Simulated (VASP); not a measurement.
# In3Se (P4mm) in VASP: single point with PBEsol

Aim: the single point of In3Se with PBEsol.

Everything below comes from runs of VASP 6.6.1. Logs are shortened: lines on timing, memory, paths and dates and some standing lists are left out, and cuts for length are marked.

## (1) The cell of the first run

Symmetry: P4mm, No. 99, tetragonal system. The conventional cell has a = 4.668 Å, b = 4.668 Å, c = 4.668 Å, α = 90.00°, β = 90.00°, γ = 90.00°. Within 4.1 Å of In (site symmetry 2mm) lie 4 Se at 3.11 to 3.51 Å and 8 In at 3.25 to 3.35 Å. In (site symmetry 4mm) has 8 In at 3.25 to 3.35 Å and 4 Se at 3.32 Å within 4.3 Å. Se (site symmetry 4mm) has 12 In at 3.11 to 3.51 Å within 4.1 Å.

## (2) Single point, PBEsol (atoms displaced along a vibrational mode)

Input file INCAR:

```
SYSTEM = In3Se
ALGO = Normal
EDIFF = 1E-6
ENCUT = 520
GGA = PS
ISIF = 2
ISMEAR = 0
LASPH = .True.
LCHARG = .True.
LELF = .True.
LREAL = .False.
LVHAR = .True.
LWAVE = .False.
NBANDS = 55
NELM = 80
PREC = Accurate
SIGMA = 0.15
```

Input file KPOINTS:

```
k-points
0
Gamma
  10 10 6
  0 0 0
```

Input file POSCAR:

```
In3Se
1.0
    4.6684208680      0.0000000000      0.0000000000
    0.0000000000      4.6684208680      0.0000000000
    0.0000000000      0.0000000000      9.3368417360
In Se
6 2
Direct
    0.0000000000      0.5000000000      0.2463920596
    0.0000000000      0.5000000000      0.7463920596
    0.5000000000      0.0000000000      0.2463920596
    0.5000000000      0.0000000000      0.7463920596
    0.5000000000      0.5000000000     -0.0112002195
    0.5000000000      0.5000000000      0.4887997805
    0.0000000000      0.0000000000      0.0267756493
    0.0000000000      0.0000000000      0.5267756493
```

Potentials or basis: VASP PAW PBE potentials, release 64 (In_d, Se).

Launch:

```sh
> cat potpaw_PBE.64/In_d/POTCAR potpaw_PBE.64/Se/POTCAR > POTCAR
> mpirun -np 1 vasp_std > vasp.out
```

OUTCAR:

```text
SYSTEM = In3Se
   EDIFF = 1E-6
   ENCUT = 520
   GGA = PS
   ISIF = 2
   ISMEAR = 0
   LASPH = .True.
   LREAL = .False.
   NELM = 80
   PREC = Accurate

 ion  position               nearest neighbor table
   1  0.000  0.500  0.246-   7 3.11   7 3.11   6 3.25   6 3.25   3 3.30   3 3.30   3 3.30   3 3.30
                             5 3.35   5 3.35
   2  0.000  0.500  0.746-   8 3.11   8 3.11   5 3.25   5 3.25   4 3.30   4 3.30   4 3.30   4 3.30
                             6 3.35   6 3.35
   3  0.500  0.000  0.246-   7 3.11   7 3.11   6 3.25   6 3.25   1 3.30   1 3.30   1 3.30   1 3.30
                             5 3.35   5 3.35
   4  0.500  0.000  0.746-   8 3.11   8 3.11   5 3.25   5 3.25   2 3.30   2 3.30   2 3.30   2 3.30
                             6 3.35   6 3.35
   5  0.500  0.500  0.989-   2 3.25   4 3.25   4 3.25   2 3.25   7 3.32   7 3.32   7 3.32   7 3.32
                             1 3.35   3 3.35   1 3.35   3 3.35
   6  0.500  0.500  0.489-   1 3.25   3 3.25   3 3.25   1 3.25   8 3.32   8 3.32   8 3.32   8 3.32
                             4 3.35   2 3.35   4 3.35   2 3.35
   7  0.000  0.000  0.027-   1 3.11   3 3.11   1 3.11   3 3.11   5 3.32   5 3.32   5 3.32   5 3.32

   8  0.000  0.000  0.527-   2 3.11   4 3.11   2 3.11   4 3.11   6 3.32   6 3.32   6 3.32   6 3.32

  LATTYP: Found a simple tetragonal cell.
 ALAT       =     4.6684208680
 C/A-ratio  =     2.0000000000

  Lattice vectors:

 A1 = (   4.6684208680,   0.0000000000,   0.0000000000)
 A2 = (   0.0000000000,   4.6684208680,   0.0000000000)
 A3 = (   0.0000000000,   0.0000000000,   9.3368417360)

Analysis of symmetry for initial positions (statically):
=====================================================================
 Subroutine PRICEL returns following result:

  LATTYP: Found a simple cubic cell.
 ALAT       =     4.6684208680

  Lattice vectors:

 A1 = (   4.6684208680,   0.0000000000,   0.0000000000)
 A2 = (   0.0000000000,   4.6684208680,   0.0000000000)
 A3 = (   0.0000000000,   0.0000000000,   4.6684208680)

   2 primitive cells build up your supercell.

 Routine SETGRP: Setting up the symmetry group for a
 simple tetragonal supercell.

 Subroutine GETGRP returns: Found  8 space group operations
 (whereof  8 operations were pure point group operations)
 out of a pool of 16 trial point group operations.

The static configuration has the point symmetry C_4v.

Analysis of symmetry for dynamics (positions and initial velocities):
=====================================================================
 Subroutine PRICEL returns following result:

  LATTYP: Found a simple cubic cell.
 ALAT       =     4.6684208680

  Lattice vectors:

 A1 = (   4.6684208680,   0.0000000000,   0.0000000000)
 A2 = (   0.0000000000,   4.6684208680,   0.0000000000)
 A3 = (   0.0000000000,   0.0000000000,   4.6684208680)

   2 primitive cells build up your supercell.

 Routine SETGRP: Setting up the symmetry group for a
 simple tetragonal supercell.

 Subroutine GETGRP returns: Found  8 space group operations
 (whereof  8 operations were pure point group operations)
 out of a pool of 16 trial point group operations.

The dynamic configuration has the point symmetry C_4v.

 Subroutine INISYM returns: Found  8 space group operations
 (whereof  8 operations are pure point group operations),
 and found     2 'primitive' translations

----------------------------------------------------------------------------------------

                                     Primitive cell

  volume of cell :     101.7443

  direct lattice vectors                    reciprocal lattice vectors
     4.668420868  0.000000000  0.000000000     0.214205194  0.000000000  0.000000000
     0.000000000  4.668420868  0.000000000     0.000000000  0.214205194  0.000000000
     0.000000000  0.000000000  4.668420868     0.000000000  0.000000000  0.214205194

  length of vectors
     4.668420868  4.668420868  4.668420868     0.214205194  0.214205194  0.214205194

  position of ions in fractional coordinates (direct lattice)
     0.000000000  0.500000000  0.492784119
     0.500000000  0.000000000  0.492784119
     0.500000000  0.500000000  0.977599561
     0.000000000  0.000000000  0.053551299

  ion indices of the primitive-cell ions
   primitive index   ion index
                 1           1
                 2           3
                 3           6
                 4           7

----------------------------------------------------------------------------------------

 KPOINTS: k-points

Automatic generation of k-mesh.
 Grid dimensions read from file:
 generate k-points for:   10   10    6

 Generating k-lattice:

  Cartesian coordinates                     Fractional coordinates (reciprocal lattice)
     0.021420519  0.000000000  0.000000000     0.100000000  0.000000000  0.000000000
     0.000000000  0.021420519  0.000000000     0.000000000  0.100000000  0.000000000
     0.000000000  0.000000000  0.017850433     0.000000000  0.000000000  0.166666667

  Length of vectors
     0.021420519  0.021420519  0.017850433

  Shift w.r.t. Gamma in fractional coordinates (k-lattice)
     0.000000000  0.000000000  0.000000000

 Subroutine IBZKPT returns following result:
 ===========================================

 Found     84 irreducible k-points:

 Following reciprocal coordinates:
            Coordinates               Weight
  0.000000  0.000000  0.000000      1.000000
  0.100000  0.000000  0.000000      4.000000
  0.200000  0.000000  0.000000      4.000000
  0.300000  0.000000  0.000000      4.000000
  0.400000  0.000000  0.000000      4.000000
  0.500000  0.000000  0.000000      2.000000
[... 16 lines left out ...]
  0.100000  0.000000  0.166667      8.000000
  0.200000  0.000000  0.166667      8.000000
 [... further k-points ...]
   k-points           NKPTS =     84   k-points in BZ     NKDIM =     84   number of bands    NBANDS=     55
   number of dos      NEDOS =    301   number of ions     NIONS =      8
   total plane-waves  NPLWV =  90720
   dimension x,y,z NGX =    36 NGY =   36 NGZ =   70
   dimension x,y,z NGXF=    72 NGYF=   72 NGZF=  140
   ions per type =               6   2
   NGX,Y,Z   is equivalent  to a cutoff of  12.82, 12.82, 12.46 a.u.
   NGXF,Y,Z  is equivalent  to a cutoff of  25.64, 25.64, 24.93 a.u.
 SYSTEM =  In3Se
   PREC   = accura    normal or accurate (medium, high low for compatibility)
   ISTART =      0    job   : 0-new  1-cont  2-samecut
   ICHARG =      2    charge: 1-file 2-atom 10-const
   ISPIN  =      1    spin polarized calculation?
   LNONCOLLINEAR =      F non collinear calculations
   LSORBIT =      F    spin-orbit coupling
   LASPH  =      T    aspherical Exc in radial PAW
   ENCUT  =  520.0 eV  38.22 Ry    6.18 a.u.   8.68  8.68 17.36*2*pi/ulx,y,z
   NELM   =     80;   NELMIN=  2; NELMDL= -5     # of ELM steps
   EDIFF  = 0.1E-05   stopping-criterion for ELM
   LREAL  =      F    real-space projection
   EDIFFG = 0.1E-04   stopping-criterion for IOM
   NSW    =      0    number of steps for IOM
   IBRION =     -1    ionic relax: 0-MD 1-quasi-New 2-CG
   NFREE  =      0    steps in history (QN), initial steepest desc. (CG)
   ISIF   =      2    stress and relaxation
   ISYM   =      2    0-nonsym 1-usesym 2-fastsym
   POTIM  = 0.5000    time-step for ionic-motion
   TEBEG  =    0.0;   TEEND  =   0.0 temperature during run
   PSTRESS=    0.0 pullay stress
   NELECT =      90.0000    total number of electrons
   NUPDOWN=      -1.0000    fix difference up-down
   EMIN   =  10.00;   EMAX   =-10.00  energy-range for DOS
   EFERMI =   0.00;   METHOD = LEGACY
   ISMEAR =     0;   SIGMA  =   0.15  broadening in eV -4-tet -1-fermi 0-gaus
   EFERMI_NEDOS =   21; number of points for ismear=-14 and -15
   IALGO  =     38    algorithm
   IMIX   =      4    mixing-type and parameters
     AMIX     =   0.40;   BMIX     =  1.00
     AMIX_MAG =   1.60;   BMIX_MAG =  1.00
  volume/ion in A,a.u.               =      25.44       171.65
  Fermi-wavevector in a.u.,A,eV,Ry     =   1.247314  2.357081 21.167826  1.555791
  Thomas-Fermi vector in A             =   2.381451
   LORBIT       =      0    0 simple, 1 ext, 2 COOP (PROOUT), +10 PAW based schemes
   GGA     = PS    functional components
   LHFCALC =     F    Hartree Fock is set to
   AEXX    =    0.0000 exact exchange contribution
   IVDW    =     0    specifies the selected vdW correction
   LEPSILON=     F    determine dielectric tensor
   LRPA    =     F    only Hartree local field effects (RPA)
 non-spin polarized calculation
 Gauss-broadening in eV      SIGMA  =   0.15
  energy-cutoff  :      520.00
  volume of cell :      203.49
 maximum number of plane-waves:      5539
 NGX is ok and might be reduce to    36

 number of electron      89.9999936 magnetization

 Free energy of the ion-electron system (eV)
  ---------------------------------------------------
  ext. energy  EPLUGINS =         0.00000000
  ---------------------------------------------------
  free energy    TOTEN  =       -26.50245762 eV

  energy without entropy =      -26.46963674  energy(sigma->0) =      -26.48604718

 E-fermi :   6.7049     XC(G=0): -10.2909

 val. band max:        6.6800843218   @ k =   0.4000   0.0000   0.0000
 cond. band min:       6.7180644041   @ k =   0.5000   0.0000   0.3333
 fundamental gap:      0.0379800823
 Fermi energy:         6.7048614908

 k-point     1 :       0.0000    0.0000    0.0000
  band No.  band energies     occupation
      1      -8.1025      2.00000
      2      -8.0701      2.00000
      3      -8.0586      2.00000
      4      -8.0586      2.00000
      5      -8.0475      2.00000
      6      -7.9562      2.00000
[... 47 lines left out ...]
     54      10.9804      0.00000
     55      11.0057      0.00000

 k-point     2 :       0.1000    0.0000    0.0000
  band No.  band energies     occupation
      1      -8.0915      2.00000
      2      -8.0596      2.00000
      3      -8.0555      2.00000
      4      -8.0468      2.00000
      5      -8.0373      2.00000
      6      -7.9524      2.00000
[... 1268 lines left out ...]
 k-point    24 :       0.2000    0.0000    0.1667
  band No.  band energies     occupation
      1      -8.0550      2.00000
      2      -8.0448      2.00000
      3      -8.0224      2.00000
      4      -8.0099      2.00000
      5      -8.0069      2.00000
      6      -7.9598      2.00000
[... 47 lines left out ...]
     54      10.3044      0.00000
     55      10.6262      0.00000

 [... further k-points ...]

------------------------ aborting loop because EDIFF is reached ----------------------------------------

  FORCE on cell =-STRESS in cart. coord.  units (eV):
  Direction    XX          YY          ZZ          XY          YZ          ZX
  --------------------------------------------------------------------------------------
  -------------------------------------------------------------------------------------
  Total        0.6014847      0.6014847     -0.0588691      0.0000000      0.0000000     -0.0000000
  in kB        4.7358194      4.7358194     -0.4635092      0.0000000      0.0000000     -0.0000000
  external PRESSURE =       3.0027099 kB  Pullay stress =       0.0000000 kB

 VOLUME and BASIS-vectors are now :
 -----------------------------------------------------------------------------
  energy-cutoff  :      520.00
  volume of cell :      203.49
      direct lattice vectors                 reciprocal lattice vectors
     4.668420868  0.000000000  0.000000000     0.214205194  0.000000000  0.000000000
     0.000000000  4.668420868  0.000000000     0.000000000  0.214205194  0.000000000
     0.000000000  0.000000000  9.336841736     0.000000000  0.000000000  0.107102597

 POSITION                                       TOTAL-FORCE (eV/Angst)
 -----------------------------------------------------------------------------------
      0.00000      2.33421      2.30052        -0.000000      0.000000      0.020589
      0.00000      2.33421      6.96894        -0.000000      0.000000      0.020589
      2.33421      0.00000      2.30052         0.000000      0.000000      0.020589
      2.33421      0.00000      6.96894         0.000000      0.000000      0.020589
      2.33421      2.33421      9.23227        -0.000000     -0.000000     -0.007835
      2.33421      2.33421      4.56385        -0.000000      0.000000     -0.007835
      0.00000      0.00000      0.25000        -0.000000      0.000000     -0.033342
      0.00000      0.00000      4.91842        -0.000000      0.000000     -0.033342
 -----------------------------------------------------------------------------------
    total drift:                                0.000000      0.000000     -0.001132

  FREE ENERGIE OF THE ION-ELECTRON SYSTEM (eV)
  ---------------------------------------------------
  free  energy   TOTEN  =       -26.5024576245 eV

  energy  without entropy=      -26.4696367406  energy(sigma->0) =      -26.48604718
```

Wall time 17 min (1 thread of Intel Xeon 8259CL, shared host); peak memory 0.76 GiB.

What came out:

```
Free energy            : -26.5025 eV
Pressure               : 0.3 GPa
Largest force          : 0.033 eV/Å
Band gap on the k mesh : zero (bands 45 and 46 overlap by 2.25 eV)
```

Forces in eV/Å, atoms in the order of the input:
```
In   0.000  0.000  0.021
In   0.000  0.000  0.021
In   0.000  0.000  0.021
In   0.000  0.000  0.021
In   0.000  0.000 -0.008
In   0.000  0.000 -0.008
Se   0.000  0.000 -0.033
Se   0.000  0.000 -0.033
```

Caveat: the cell differs from its parent crystal (atoms displaced along a vibrational mode); the PAW data sets were made with another functional, which shifts forces and pressure a little; spin-orbit coupling is left out, which moves the levels of the heavy elements.

The gap in the log of VASP goes by the Fermi energy; the results here count the filled bands.